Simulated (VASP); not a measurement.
ZnSnN2, 4 atoms in the cell. The structure is tetragonal, space group P4/mmm (No. 123). Conventional cell: a = 3.024 Å, b = 3.024 Å, c = 6.134 Å, α = 90.00°, β = 90.00°, γ = 90.00°. Within 2.4 Å of Zn (site symmetry 4/mmm) lie 2 N at 1.84 Å. Sn (site symmetry 4/mmm) has 8 N at 2.47 Å and 4 Sn at 3.02 Å within 3.3 Å. N (site symmetry 4mm) has 1 Zn at 1.84 Å and 1 N at 2.46 Å and 4 Sn at 2.47 Å within 2.5 Å. The cell was generated, and may not be a known phase.

| Quantity | Value |
| --- | --- |
| Program | VASP 6.6.1 |
| Task | single point |
| Functional | PBE |
| Potentials or basis | VASP PAW PBE potentials, release 64 (Zn, Sn_d, N) |
| Cutoff | 600 eV |
| k mesh | 5 × 5 × 2 |
| Occupations | gaussian, width 0.15 eV |
| Spin | no spin polarisation |
| Dipole correction | no |
| Further INCAR settings | ALGO = Normal; EDIFF = 1e-06; NBANDS = 26 |

Potentials or basis: VASP PAW PBE potentials, release 64 (Zn, Sn_d, N).

Run with:

```console
$ cat potpaw_PBE.64/Zn/POTCAR potpaw_PBE.64/Sn_d/POTCAR potpaw_PBE.64/N/POTCAR > POTCAR
$ mpirun -np 1 vasp_std > vasp.out
```

Hardware: 1 thread of Intel Xeon 8481C, on a shared host.

Q: How long does it take, and how much memory?

A: It took 21 s on 1 thread of Intel Xeon 8481C, on a shared host, peak memory 0.18 GiB. Counts: scf iterations 14, k points 12.
